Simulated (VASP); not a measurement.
Crystal: AgI.

```
I Ag
1.0
     4.59000    0.00000    0.00000
    -2.29500    3.97506    0.00000
     0.00000    0.00000    7.52000
I Ag
2 2
Direct
  0.33333 0.66667 0.50000
  0.66667 0.33333 0.00000
  0.33333 0.66667 0.13000
  0.66667 0.33333 0.63000
```

* Program: VASP 6.6.1
* Task: relaxation of cell and atoms
* Functional: TPSS
* Potentials or basis: VASP PAW PBE potentials, release 64 (I, Ag)
* Cutoff: 650 eV
* k mesh: 7 × 7 × 4
* Occupations: gaussian, width 0.03 eV
* Spin: no spin polarisation

At the start: pressure 1.8 GPa; volume 34.30 Å³/atom.

Question: Where does the relaxation end?

Answer: Over 16 steps the energy falls by 12.0 meV/atom and the volume is 36.45 Å³/atom (+6.3 %); space group P6_3mc (No. 186, to 0.1 Å) before and after.

The path:
| step | energy change (eV) | largest force (eV/Å) | pressure (GPa) | volume (Å³) |
| --- | --- | --- | --- | --- |
| 1 | 0.0000 | 0.0861 | 1.79 | 137.21 |
| 2 | -0.0462 | 0.0292 | 0.15 | 144.96 |
| 3 | -0.0466 | 0.0247 | -0.02 | 145.91 |
| 4 | -0.0466 | 0.0255 | 0.01 | 145.73 |
| 5 | -0.0467 | 0.0237 | 0.01 | 145.72 |
| 6 | -0.0471 | 0.0170 | 0.02 | 145.70 |
| 7 | -0.0476 | 0.0052 | 0.02 | 145.66 |
| 8 | -0.0476 | 0.0165 | 0.04 | 145.57 |
| 9 | -0.0478 | 0.0074 | 0.03 | 145.61 |
| 10 | -0.0477 | 0.0055 | -0.07 | 146.20 |
| 11 | -0.0478 | 0.0018 | -0.01 | 145.86 |
| 12 | -0.0478 | 0.0016 | -0.01 | 145.87 |
| 13 | -0.0478 | 0.0017 | 0.01 | 145.72 |
| 14 | -0.0478 | 0.0001 | 0.00 | 145.80 |
| 15 | -0.0481 | 0.0001 | 0.00 | 145.80 |
| 16 | -0.0481 | 0.0001 | 0.00 | 145.80 |

Final structure:
```
CELL_PARAMETERS angstrom
4.69534 0.00000 0.00000
-2.34767 4.06629 0.00000
0.00000 0.00000 7.63625
ATOMIC_POSITIONS crystal
I 0.33333 0.66667 0.50336
I 0.66667 0.33333 0.00336
Ag 0.33333 0.66667 0.12664
Ag 0.66667 0.33333 0.62664
```

Caveat: the PAW data sets were made with another functional, which shifts forces and pressure a little.

Run time: the TPSS cell relaxation behind this (4 atoms in its input) needed 11 min of wall time on 8 MPI ranks of Intel Xeon 6975P-C (Granite Rapids). Launch command: `mpirun -np 8 vasp_std > vasp.out`. The host was shared, so the time is rough.
